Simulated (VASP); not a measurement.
## SiO2: single point with PBE

The system is SiO2.

```
Si O
1.0
     3.97557    2.29530    2.61654
    -3.97557    2.29530    2.61654
     0.00000   -4.59060    2.61654
Si O
3 6
Direct
  0.29809 0.51104 0.71716
  0.50199 0.72280 0.28192
  0.72500 0.28199 0.50598
  0.32883 0.66441 0.99771
  0.65689 0.99418 0.31737
  0.00316 0.33678 0.66226
  0.69334 0.49740 0.31900
  0.49368 0.31114 0.69276
  0.31652 0.69124 0.50483
```

This cell differs from its parent crystal: atoms moved at random.

```yaml
Program: VASP 6.6.1
Task: single point
Functional: PBE
Potentials_or_basis: VASP PAW PBE potentials, release 64 (Si, O)
Cutoff: 600 eV
k_mesh: 5 × 5 × 5
Occupations: fermi-dirac, width 0.05 eV
Spin: no spin polarisation
Dipole_correction: no
Further_INCAR_settings: ALGO = Normal; EDIFF = 1e-06; NBANDS = 34
```

```
Pressure               : 5.7 GPa
Largest force          : 4.402 eV/Å
Band gap on the k mesh : 5.64 eV (least direct gap 5.71 eV)
```

Forces on the atoms (eV/Å):
```
Si  -0.508 -1.672 -2.360
Si   2.204 -2.223 -2.549
Si  -1.456 -0.499 -1.970
O   -0.507 -0.941  1.406
O   -1.420  1.523  3.879
O    1.284 -0.014  1.600
O   -1.295  1.139 -0.154
O    2.912  0.684  0.096
O   -1.215  2.004  0.053
```

Stress tensor (GPa, compression positive):
```
 4.14 -2.76 -0.32
-2.76  6.50  0.70
-0.32  0.70  6.47
```

Levels at points of the mesh, in eV from the valence-band top:
```csv
k point,band 20,band 21,band 22,band 23,band 24,band 25,band 26,band 27,band 28,band 29
"(0.00, 0.00, 0.00)",-0.81,-0.61,-0.43,-0.26,-0.07,5.64,9.00,9.25,9.50,9.59
```

It took 6.5 min on 1 thread of Oxide Virtual Turin-like Processor (shared host), peak memory 0.39 GiB.

Caveat: the cell differs from its parent crystal (atoms moved at random); the cell stands under pressure; forces of over 1 eV/Å act on the atoms, so gaps and moduli don't describe the material at rest. A k mesh can miss the band edges.
